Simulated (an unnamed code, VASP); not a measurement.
## One calculation of SnH2Br2, two programs

File INCAR:

```
SYSTEM = SnH2Br2
PREC = Accurate
ENCUT = 600
EDIFF = 1E-6
ISMEAR = 0
SIGMA = 0.02
LREAL = .False.
LASPH = .True.
NELM = 80
ALGO = Normal
ISIF = 3
LWAVE = .False.
LCHARG = .False.
GGA = PE
IBRION = 2
NSW = 100
EDIFFG = -0.01
```

The input KPOINTS:

```
Automatic mesh
0
Gamma
  6 6 4
  0 0 0
```

POSCAR

```
SnH2Br2
1.0
    4.4023074707      0.0000000000      0.0000000000
   -2.2011537354      3.8125101049      0.0000000000
    0.0000000000      0.0000000000      9.1669662031
Sn H Br
1 2 2
Direct
    0.0000000000      0.0000000000      0.0000000000
    0.0000000000      0.0000000000      0.4590637484
    0.0000000000      0.0000000000      0.5409362516
    0.3333333333      0.6666666667      0.1802582004
    0.6666666667      0.3333333333      0.8197417996
```

Input for the unnamed code:

```yaml
crystal:
  lattice:
    - [4.4023074707, 0.0, 0.0]
    - [-2.2011537354, 3.8125101049, 0.0]
    - [0.0, 0.0, 9.1669662031]
  atoms:
    - { symbol: Sn, position: [0.0, 0.0, 0.0] }
    - { symbol: H, position: [0.0, 0.0, 0.4590637484] }
    - { symbol: H, position: [0.0, 0.0, 0.5409362516] }
    - { symbol: Br, position: [0.3333333333, 0.6666666667, 0.1802582004] }
    - { symbol: Br, position: [0.6666666667, 0.3333333333, 0.8197417996] }
basis:
  ecutwfc: 420
kpoints:
  mp_grid: { grid: [6, 6, 4] }
hamiltonian:
  xc: pbe
scf:
  occupations: { method: gaussian, width: 0.02 }
output:
  forces: true
  stress: true
  eigenvalues: true
  write_density: true
  write_potential: true
  elf: true
  volumetric_format: npy
relax:
  adjacent_minimum: "off"
  f_tol: 0.01
  max_steps: 80
  cell: { stress_tol: 0.05 }
```

Change from the starting cell: species swapped into the Rb2PtC2 type (P-3m1, No. 164).

Alike in both runs: task relaxation of cell and atoms; functional PBE; k mesh 6 × 6 × 4; occupations gaussian, width 0.02 eV; no spin polarisation.

|  | VASP | unnamed code |
| --- | --- | --- |
| version | VASP 6.6.1 | unnamed code |
| potentials or method | VASP PAW PBE potentials, release 64 (Sn_d, H, Br) | scalar-relativistic, plane waves, PAW |
| plane-wave cutoff (eV) | 600 | 420 |
| valence electrons in the cell | 30 | 30 |

The unnamed code gave:

| Item | Value |
| --- | --- |
| gap on the k mesh at the Fermi level, each at its own relaxed structure (eV) | 2.14 |
| relaxed volume (Å³/atom) | 32.53 |
| relaxed length of the cell vector where the two differ most in proportion (Å) | 9.757 |

**Question.** Estimate VASP's values.

**Answer.** gap on the k mesh at the Fermi level, each at its own relaxed structure (eV): 2.14; relaxed volume (Å³/atom): 32.02; relaxed length of the cell vector where the two differ most in proportion (Å): 9.586.

The unnamed code's warnings: xc potential rough in thin density.

Cost of the runs:

- unnamed code: 36 s of wall time on 1 thread of an Arm Neoverse V1, started by `dft run input.yaml --threads 1 --pin off --max-ram 2560MiB --backend cpu --events-out ev --progress --plain --runs-dir out`.

Each time is that of a single run on a shared host, so it is rough. The unnamed code's time covers its whole relaxation, of 6 steps. The unnamed code was a development build.
